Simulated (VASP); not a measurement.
# TiTe2 (P-3m1) in VASP: single point with PBE

Aim: the single point of TiTe2 with PBE.

Program: VASP 6.6.1. These are calculated values, not measurements. Logs are shortened: lines on timing, memory, paths and dates and some standing lists are left out, and cuts for length are marked.

### Step 1. The cell of the first run

The structure is trigonal, space group P-3m1 (No. 164). Conventional cell: a = 3.777 Å, b = 3.777 Å, c = 6.498 Å, α = 90.00°, β = 90.00°, γ = 120.00°. Ti (site symmetry -3m) has 6 Te at 2.77 Å and 6 Ti at 3.78 Å within 3.8 Å. Within 3.8 Å of Te (site symmetry 3m) lie 3 Ti at 2.77 Å and 9 Te at 3.78 Å.

### Step 2. Single point, PBE

Input file INCAR:

```
ALGO     = Normal         # electronic algorithm
EDIFF    = 1E-7           # SCF threshold, eV
ENCUT    = 520            # plane-wave cutoff, eV
GGA      = PE             # functional
ISIF     = 2              # what is computed and relaxed
ISMEAR   = -1             # smearing method
LASPH    = T              # aspherical terms in the spheres
LCHARG   = F              # write CHGCAR
LREAL    = F              # projectors in reciprocal space
LWAVE    = F              # write WAVECAR
NBANDS   = 19             # bands
NELM     = 80             # most SCF steps
PREC     = Accurate       # precision mode
SIGMA    = 0.03           # smearing width, eV
```

Input file KPOINTS:

```
k-points
0
Gamma
  13 13 7
```

Input file POSCAR:

```
TiTe2
1.0
    3.7770008876      0.0000000000      0.0000000000
   -1.8885004438      3.2709787188      0.0000000000
    0.0000000000      0.0000000000      6.4980000000
Ti Te
1 2
Direct
    0.0000000000      0.0000000000      0.0000000000
    0.6666666667      0.3333333333      0.2628000000
    0.3333333333      0.6666666667      0.7372000000
```

Potentials or basis: VASP PAW PBE potentials, release 64 (Ti_sv, Te).

Launch:

```console
$ cat potpaw_PBE.64/Ti_sv/POTCAR potpaw_PBE.64/Te/POTCAR > POTCAR
$ mpirun -np 1 vasp_std > vasp.out
```

OUTCAR:

```text
EDIFF = 1E-7
   ENCUT = 520
   GGA = PE
   ISIF = 2
   ISMEAR = -1
   LASPH = T
   LREAL = F
   NELM = 80
   PREC = Accurate

 ion  position               nearest neighbor table
   1  0.000  0.000  0.000-   2 2.77   3 2.77   2 2.77   3 2.77   2 2.77   3 2.77
   2  0.667  0.333  0.263-   1 2.77   1 2.77   1 2.77
   3  0.333  0.667  0.737-   1 2.77   1 2.77   1 2.77

  LATTYP: Found a hexagonal cell.
 ALAT       =     3.7770008876
 C/A-ratio  =     1.7204126219

  Lattice vectors:

 A1 = (   3.7770008876,   0.0000000000,   0.0000000000)
 A2 = (  -1.8885004438,   3.2709787188,   0.0000000000)
 A3 = (   0.0000000000,   0.0000000000,   6.4980000000)

Analysis of symmetry for initial positions (statically):
=====================================================================
 Subroutine PRICEL returns:
 Original cell was already a primitive cell.

 Routine SETGRP: Setting up the symmetry group for a
 hexagonal supercell.

 Subroutine GETGRP returns: Found 12 space group operations
 (whereof 12 operations were pure point group operations)
 out of a pool of 24 trial point group operations.

The static configuration has the point symmetry D_3d.

Analysis of symmetry for dynamics (positions and initial velocities):
=====================================================================
 Subroutine PRICEL returns:
 Original cell was already a primitive cell.

 Routine SETGRP: Setting up the symmetry group for a
 hexagonal supercell.

 Subroutine GETGRP returns: Found 12 space group operations
 (whereof 12 operations were pure point group operations)
 out of a pool of 24 trial point group operations.

The dynamic configuration has the point symmetry D_3d.

 Subroutine INISYM returns: Found 12 space group operations
 (whereof 12 operations are pure point group operations),
 and found     1 'primitive' translations

----------------------------------------------------------------------------------------

                                     Primitive cell

  volume of cell :      80.2795

  direct lattice vectors                    reciprocal lattice vectors
     3.777000888  0.000000000  0.000000000     0.264760330  0.152859448  0.000000000
    -1.888500444  3.270978719  0.000000000     0.000000000  0.305718895  0.000000000
     0.000000000  0.000000000  6.498000000     0.000000000  0.000000000  0.153893506

  length of vectors
     3.777000888  3.777000888  6.498000000     0.305718895  0.305718895  0.153893506

  position of ions in fractional coordinates (direct lattice)
     0.000000000  0.000000000  0.000000000
     0.666666667  0.333333333  0.262800000
     0.333333333  0.666666667  0.737200000

  ion indices of the primitive-cell ions
   primitive index   ion index
                 1           1
                 2           2
                 3           3

----------------------------------------------------------------------------------------

 KPOINTS: k-points

Automatic generation of k-mesh.
 Grid dimensions read from file:
 generate k-points for:   13   13    7

 Generating k-lattice:

  Cartesian coordinates                     Fractional coordinates (reciprocal lattice)
     0.020366179  0.011758419  0.000000000     0.076923077 -0.000000000  0.000000000
     0.000000000  0.023516838  0.000000000     0.000000000  0.076923077  0.000000000
     0.000000000  0.000000000  0.021984787     0.000000000  0.000000000  0.142857143

  Length of vectors
     0.023516838  0.023516838  0.021984787

  Shift w.r.t. Gamma in fractional coordinates (k-lattice)
     0.000000000  0.000000000  0.000000000

 Subroutine IBZKPT returns following result:
 ===========================================

 Found    126 irreducible k-points:

 Following reciprocal coordinates:
            Coordinates               Weight
  0.000000  0.000000  0.000000      1.000000
  0.076923 -0.000000  0.000000      6.000000
  0.153846  0.000000  0.000000      6.000000
  0.230769 -0.000000  0.000000      6.000000
  0.307692  0.000000  0.000000      6.000000
  0.384615  0.000000  0.000000      6.000000
[... 16 lines left out ...]
  0.076923 -0.000000  0.142857      6.000000
  0.000000  0.076923  0.142857      6.000000
 [... further k-points ...]
   k-points           NKPTS =    126   k-points in BZ     NKDIM =    126   number of bands    NBANDS=     19
   number of dos      NEDOS =    301   number of ions     NIONS =      3
   total plane-waves  NPLWV =  37632
   dimension x,y,z NGX =    28 NGY =   28 NGZ =   48
   dimension x,y,z NGXF=    56 NGYF=   56 NGZF=   96
   ions per type =               1   2
   NGX,Y,Z   is equivalent  to a cutoff of  12.32, 12.32, 12.28 a.u.
   NGXF,Y,Z  is equivalent  to a cutoff of  24.65, 24.65, 24.56 a.u.
 SYSTEM =  unknown system
   PREC   = accura    normal or accurate (medium, high low for compatibility)
   ISTART =      0    job   : 0-new  1-cont  2-samecut
   ICHARG =      2    charge: 1-file 2-atom 10-const
   ISPIN  =      1    spin polarized calculation?
   LNONCOLLINEAR =      F non collinear calculations
   LSORBIT =      F    spin-orbit coupling
   LASPH  =      T    aspherical Exc in radial PAW
   ENCUT  =  520.0 eV  38.22 Ry    6.18 a.u.   7.02  7.02 12.08*2*pi/ulx,y,z
   NELM   =     80;   NELMIN=  2; NELMDL= -5     # of ELM steps
   EDIFF  = 0.1E-06   stopping-criterion for ELM
   LREAL  =      F    real-space projection
   EDIFFG = 0.1E-05   stopping-criterion for IOM
   NSW    =      0    number of steps for IOM
   IBRION =     -1    ionic relax: 0-MD 1-quasi-New 2-CG
   NFREE  =      0    steps in history (QN), initial steepest desc. (CG)
   ISIF   =      2    stress and relaxation
   ISYM   =      2    0-nonsym 1-usesym 2-fastsym
   POTIM  = 0.5000    time-step for ionic-motion
   TEBEG  =    0.0;   TEEND  =   0.0 temperature during run
   PSTRESS=    0.0 pullay stress
   NELECT =      24.0000    total number of electrons
   NUPDOWN=      -1.0000    fix difference up-down
   EMIN   =  10.00;   EMAX   =-10.00  energy-range for DOS
   EFERMI =   0.00;   METHOD = LEGACY
   ISMEAR =    -1;   SIGMA  =   0.03  broadening in eV -4-tet -1-fermi 0-gaus
   EFERMI_NEDOS =   21; number of points for ismear=-14 and -15
   IALGO  =     38    algorithm
   IMIX   =      4    mixing-type and parameters
     AMIX     =   0.40;   BMIX     =  1.00
     AMIX_MAG =   1.60;   BMIX_MAG =  1.00
  volume/ion in A,a.u.               =      26.76       180.58
  Fermi-wavevector in a.u.,A,eV,Ry     =   1.094655  2.068597 16.303433  1.198269
  Thomas-Fermi vector in A             =   2.230963
   LORBIT       =      0    0 simple, 1 ext, 2 COOP (PROOUT), +10 PAW based schemes
   GGA     = PE    functional components
   LHFCALC =     F    Hartree Fock is set to
   AEXX    =    0.0000 exact exchange contribution
   IVDW    =     0    specifies the selected vdW correction
   LEPSILON=     F    determine dielectric tensor
   LRPA    =     F    only Hartree local field effects (RPA)
 non-spin polarized calculation
  energy-cutoff  :      520.00
  volume of cell :       80.28
 maximum number of plane-waves:      2179
   NGX = 13   NGY = 13   NGZ = 25

 number of electron      23.9999998 magnetization

 Free energy of the ion-electron system (eV)
  ---------------------------------------------------
  ext. energy  EPLUGINS =         0.00000000
  ---------------------------------------------------
  free energy    TOTEN  =       -16.20587874 eV

  energy without entropy =      -16.20203099  energy(sigma->0) =      -16.20395487

 E-fermi :   6.8464     XC(G=0):  -9.8600

 val. band max:        6.8440721344   @ k =   0.4615   0.0000   0.0000
 cond. band min:       6.8469014939   @ k =   0.0000   0.4615   0.1429
 fundamental gap:      0.0028293595
 Fermi energy:         6.8464066002

 k-point     1 :       0.0000    0.0000    0.0000
  band No.  band energies     occupation
      1     -50.6666      2.00000
      2     -26.9256      2.00000
      3     -26.9256      2.00000
      4     -26.8808      2.00000
      5      -5.5826      2.00000
      6      -4.0798      2.00000
[... 11 lines left out ...]
     18      11.9226      0.00000
     19      12.7566      0.00000

 k-point     2 :       0.0769   -0.0000    0.0000
  band No.  band energies     occupation
      1     -50.6664      2.00000
      2     -26.9281      2.00000
      3     -26.9262      2.00000
      4     -26.8802      2.00000
      5      -5.5170      2.00000
      6      -4.0459      2.00000
[... 11 lines left out ...]
     18      12.4099      0.00000
     19      13.1079      0.00000

 k-point     3 :       0.1538    0.0000    0.0000
  band No.  band energies     occupation
      1     -50.6659      2.00000
      2     -26.9347      2.00000
      3     -26.9277      2.00000
      4     -26.8787      2.00000
      5      -5.3248      2.00000
      6      -3.9502      2.00000
[... 11 lines left out ...]
     18      12.9155      0.00000
     19      13.6998      0.00000

 k-point     4 :       0.2308   -0.0000    0.0000
  band No.  band energies     occupation
      1     -50.6653      2.00000
      2     -26.9440      2.00000
      3     -26.9299      2.00000
      4     -26.8766      2.00000
      5      -5.0216      2.00000
      6      -3.8121      2.00000
[... 11 lines left out ...]
     18      12.6638      0.00000
     19      13.5411      0.00000

 k-point     5 :       0.3077    0.0000    0.0000
  band No.  band energies     occupation
      1     -50.6646      2.00000
      2     -26.9539      2.00000
      3     -26.9322      2.00000
      4     -26.8743      2.00000
      5      -4.6387      2.00000
      6      -3.6690      2.00000
[... 11 lines left out ...]
     18      12.3633      0.00000
     19      12.8676      0.00000

 k-point     6 :       0.3846    0.0000    0.0000
  band No.  band energies     occupation
      1     -50.6640      2.00000
      2     -26.9621      2.00000
      3     -26.9340      2.00000
      4     -26.8723      2.00000
      5      -4.2314      2.00000
      6      -3.5795      2.00000
[... 11 lines left out ...]
     18      12.3207      0.00000
     19      12.4699      0.00000

 k-point     7 :       0.4615    0.0000    0.0000
  band No.  band energies     occupation
      1     -50.6636      2.00000
      2     -26.9667      2.00000
      3     -26.9351      2.00000
      4     -26.8713      2.00000
      5      -3.8944      2.00000
      6      -3.6031      2.00000
[... 11 lines left out ...]
     18      12.1827      0.00000
     19      12.4326      0.00000

 k-point     8 :       0.0769    0.0769    0.0000
  band No.  band energies     occupation
      1     -50.6661      2.00000
      2     -26.9325      2.00000
      3     -26.9273      2.00000
      4     -26.8792      2.00000
      5      -5.3880      2.00000
      6      -3.9811      2.00000
[... 256 lines left out ...]
 k-point    20 :       0.3846    0.2308    0.0000
  band No.  band energies     occupation
      1     -50.6633      2.00000
      2     -26.9606      2.00000
      3     -26.9467      2.00000
      4     -26.8702      2.00000
      5      -3.6584      2.00000
      6      -3.5224      2.00000
[... 11 lines left out ...]
     18      11.0608      0.00000
     19      14.5257      0.00000

 k-point    21 :       0.3077    0.3077    0.0000
  band No.  band energies     occupation
      1     -50.6633      2.00000
      2     -26.9573      2.00000
      3     -26.9510      2.00000
      4     -26.8700      2.00000
      5      -3.6179      2.00000
      6      -3.5001      2.00000
[... 11 lines left out ...]
     18      10.8309      0.00000
     19      14.8955      0.00000

 k-point    22 :       0.0000    0.0000    0.1429
  band No.  band energies     occupation
      1     -50.6666      2.00000
      2     -26.9257      2.00000
      3     -26.9257      2.00000
      4     -26.8808      2.00000
      5      -5.5293      2.00000
      6      -4.1848      2.00000
[... 11 lines left out ...]
     18      11.9811      0.00000
     19      13.1301      0.00000

 k-point    23 :       0.0769   -0.0000    0.1429
  band No.  band energies     occupation
      1     -50.6664      2.00000
      2     -26.9281      2.00000
      3     -26.9262      2.00000
      4     -26.8803      2.00000
      5      -5.4645      2.00000
      6      -4.1475      2.00000
[... 11 lines left out ...]
     18      12.4433      0.00000
     19      13.4689      0.00000

 k-point    24 :       0.0000    0.0769    0.1429
  band No.  band energies     occupation
      1     -50.6664      2.00000
      2     -26.9281      2.00000
      3     -26.9262      2.00000
      4     -26.8803      2.00000
      5      -5.4640      2.00000
      6      -4.1485      2.00000
[... 11 lines left out ...]
     18      12.4590      0.00000
     19      13.4411      0.00000

 [... further k-points ...]

------------------------ aborting loop because EDIFF is reached ----------------------------------------

  FORCE on cell =-STRESS in cart. coord.  units (eV):
  Direction    XX          YY          ZZ          XY          YZ          ZX
  --------------------------------------------------------------------------------------
  -------------------------------------------------------------------------------------
  Total        0.2834961      0.2834961      0.8069781      0.0000000     -0.0000000      0.0000000
  in kB        5.6578721      5.6578721     16.1052638      0.0000000     -0.0000000      0.0000000
  external PRESSURE =       9.1403360 kB  Pullay stress =       0.0000000 kB

 VOLUME and BASIS-vectors are now :
 -----------------------------------------------------------------------------
  energy-cutoff  :      520.00
  volume of cell :       80.28
      direct lattice vectors                 reciprocal lattice vectors
     3.777000888  0.000000000  0.000000000     0.264760330  0.152859448  0.000000000
    -1.888500444  3.270978719  0.000000000     0.000000000  0.305718895  0.000000000
     0.000000000  0.000000000  6.498000000     0.000000000  0.000000000  0.153893506

 POSITION                                       TOTAL-FORCE (eV/Angst)
 -----------------------------------------------------------------------------------
      0.00000      0.00000      0.00000         0.000000      0.000000      0.000000
      1.88850      1.09033      1.70767        -0.000000      0.000000      0.041528
     -0.00000      2.18065      4.79033        -0.000000     -0.000000     -0.041528
 -----------------------------------------------------------------------------------
    total drift:                                0.000000     -0.000000      0.000000

  FREE ENERGIE OF THE ION-ELECTRON SYSTEM (eV)
  ---------------------------------------------------
  free  energy   TOTEN  =       -16.2058787377 eV

  energy  without entropy=      -16.2020309936  energy(sigma->0) =      -16.20395487
```

Run time: 2.1 min. Hardware: 1 thread of Intel Xeon Platinum 8488C (Sapphire Rapids), shared host; peak memory 0.32 GiB.

What came out:

| Item | Value |
| --- | --- |
| Free energy | -16.2059 eV |
| Pressure | 0.9 GPa |
| Largest force | 0.042 eV/Å |
| Band gap on the k mesh | zero (bands 12 and 13 overlap by 0.65 eV) |

Forces on the atoms (eV/Å):
```
Ti   0.000  0.000  0.000
Te   0.000  0.000  0.042
Te   0.000  0.000 -0.042
```

Levels at points of the mesh, in eV from the Fermi level:
| k point | band 8 | band 9 | band 10 | band 11 | band 12 | band 13 | band 14 | band 15 | band 16 | band 17 |
| --- | --- | --- | --- | --- | --- | --- | --- | --- | --- | --- |
| (0.00, 0.00, 0.00) | -1.71 | -1.71 | 0.32 | 0.36 | 0.36 | 0.55 | 1.04 | 1.04 | 3.03 | 3.03 |

Caveat: spin-orbit coupling is left out, which moves the levels of the heavy elements; this functional lacks dispersion, which binds layers or chains, so the pressure and a relaxed spacing across them are unreliable.
